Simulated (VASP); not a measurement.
A run of VASP 6.6.1 is set up as follows.

File INCAR:

```
SYSTEM = Nd2ScCl2
PREC = Accurate
ENCUT = 500
EDIFF = 1E-6
ISMEAR = 0
SIGMA = 0.1
LREAL = .FALSE.
LASPH = .TRUE.
NELM = 200
ALGO = Normal
ISIF = 2
LWAVE = .FALSE.
LCHARG = .FALSE.
GGA = PE
NBANDS = 32
GGA_COMPAT = .FALSE.
LMAXMIX = 6
```

Contents of KPOINTS:

```
regular mesh
0
G
  4 4 4
  0 0 0
```

File POSCAR:

```
Nd2ScCl2
1.0
    2.1329139100     -7.8497655500      0.0000000000
    2.1329139100      7.8497655500      0.0000000000
    0.0000000000      0.0000000000      4.0942231100
Nd Sc Cl
2 1 2
Direct
    0.3624464100      0.6375535900      0.5000000000
    0.6375535900      0.3624464100      0.5000000000
    0.0000000000      0.0000000000      0.0000000000
    0.2000632400      0.7999367600      0.0000000000
    0.7999367600      0.2000632400      0.0000000000
```

Potentials or basis: VASP PAW PBE potentials, release 64 (Nd_3, Sc_sv, Cl), 4f in core.

Run with:

```bash
$ cat potpaw_PBE.64/Nd_3/POTCAR potpaw_PBE.64/Sc_sv/POTCAR potpaw_PBE.64/Cl/POTCAR > POTCAR
$ mpirun -np 1 vasp_std > vasp.out
```

Problem. What does it give for the pressure?

Solution. -1.9 GPa.

Problem. Estimate the largest force.

Solution. 2.798 eV/Å.

Problem. Estimate the band gap on the k mesh.

Solution. Zero (an odd number of electrons rules out a gap without spin polarisation).

Stress tensor (GPa, compression positive):
```
 2.63  0.00  0.00
 0.00 -1.38  0.00
 0.00  0.00 -7.04
```

Caveat: the k points lie up to 0.38 Å⁻¹ apart, too coarse for converged energies and pressures of a metal; spin-orbit coupling is left out, which moves the levels of the heavy elements; the 4f electrons are frozen in the core, so they carry no moment and show no levels; an odd number of electrons without spin polarisation forces a metal; a magnetic or distorted state may lie lower; the run has no spin polarisation. With open d or f shells a metallic result of PBE can be an artefact of self-interaction; +U or a hybrid may open a gap.

Timing: the PBE single point behind this (5 atoms in its input) took 66 s of wall time on one MPI rank of Intel Xeon 6975P-C (Granite Rapids). The host was shared with other jobs.
